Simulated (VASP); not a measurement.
Ge: single point with LDA

The system is Ge.

```
Ge
1.0
    -1.62010    1.62010    1.62010
     1.62010   -1.62010    1.62010
     1.62010    1.62010   -1.62010
Ge
1
Direct
  0.00000 0.00000 0.00000
```

This isn't the form of Ge at room conditions, which is diamond.

```
Program                : VASP 6.6.1
Task                   : single point
Functional             : LDA
Potentials or basis    : VASP PAW LDA potentials, release 64 (Ge_d)
Cutoff                 : 500 eV
k mesh                 : 18 × 18 × 18
Occupations            : fermi-dirac, width 0.1 eV
Spin                   : no spin polarisation
Dipole correction      : no
Further INCAR settings : ALGO = Normal; EDIFF = 1e-06; NBANDS = 13
```

```
Pressure               : 4.5 GPa
Band gap on the k mesh : zero (bands 7 and 8 overlap by 13.54 eV)
```

Levels at points of the mesh, in eV from the Fermi level:
```tsv
k point	band 4	band 5	band 6	band 7	band 8	band 9	band 10	band 11
(0.00, 0.00, 0.00)	-24.77	-24.77	-14.07	10.13	10.13	10.13	15.84	15.84
(0.50, 0.00, 0.00)	-24.77	-24.70	-7.66	-5.91	4.76	7.23	10.15	10.25
(0.50, 0.50, 0.50)	-24.71	-24.71	-2.01	-0.58	-0.58	-0.58	4.40	4.40
```

Wall time 19 s on 1 thread of Intel(R) Xeon(R) Processor (Emerald Rapids) (shared host), peak memory 0.14 GiB.

Caveat: the cell stands under pressure.
